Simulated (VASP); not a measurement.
Set up this calculation in VASP 6.6.1, as the native input.

```
Task                   : single point
Functional             : LDA
Potentials or basis    : VASP PAW LDA potentials, release 64 (Cd, Au)
Cutoff                 : 520 eV
k mesh                 : 16 × 16 × 10
Occupations            : methfessel-paxton, width 0.1 eV
Spin                   : no spin polarisation
Dipole correction      : no
Further INCAR settings : ALGO = Normal; EDIFF = 1e-06; NBANDS = 18
```

The structure of CdAu lies in POSCAR:

```
CdAu
1.0
    2.9888852771      0.0000000000      0.0000000000
   -1.4944426385      2.5884505790      0.0000000000
    0.0000000000      0.0000000000      4.5576368161
Cd Au
1 1
Direct
    0.0000000000      0.0000000000      0.0000000000
    0.3333333333      0.6666666667      0.5000000000
```

These files were run (other wordings do the same):

INCAR

```
SYSTEM = CdAu
ALGO     = Normal         ! electronic algorithm
EDIFF    = 1E-6           ! SCF threshold, eV
ENCUT    = 520            ! plane-wave cutoff, eV
GGA      = CA             ! functional
ISIF     = 2              ! what is computed and relaxed
ISMEAR   = 1              ! smearing method
LASPH    = .TRUE.         ! aspherical terms in the spheres
LCHARG   = .TRUE.         ! write CHGCAR
LELF     = .TRUE.         ! ELF
LREAL    = .FALSE.        ! projectors in reciprocal space
LVHAR    = .TRUE.       
LWAVE    = .FALSE.        ! write WAVECAR
NBANDS   = 18             ! bands
NELM     = 60             ! most SCF steps
PREC     = Accurate       ! precision mode
SIGMA    = 0.1            ! smearing width, eV
```

KPOINTS

```
k-points
0
G
  16 16 10
  0 0 0
```

Potentials or basis: VASP PAW LDA potentials, release 64 (Cd, Au).

Command:

```bash
$ cat potpaw_LDA.64/Cd/POTCAR potpaw_LDA.64/Au/POTCAR > POTCAR
$ mpirun -np 1 vasp_std > vasp.out
```

It gave:

- Pressure: 1.0 GPa
- Band gap on the k mesh: zero (an odd number of electrons rules out a gap without spin polarisation)

Caveat: spin-orbit coupling is left out, which moves the levels of the heavy elements.

It took 53 s on 1 thread of Oxide Virtual Turin-like Processor, on a shared host, peak memory 0.21 GiB.
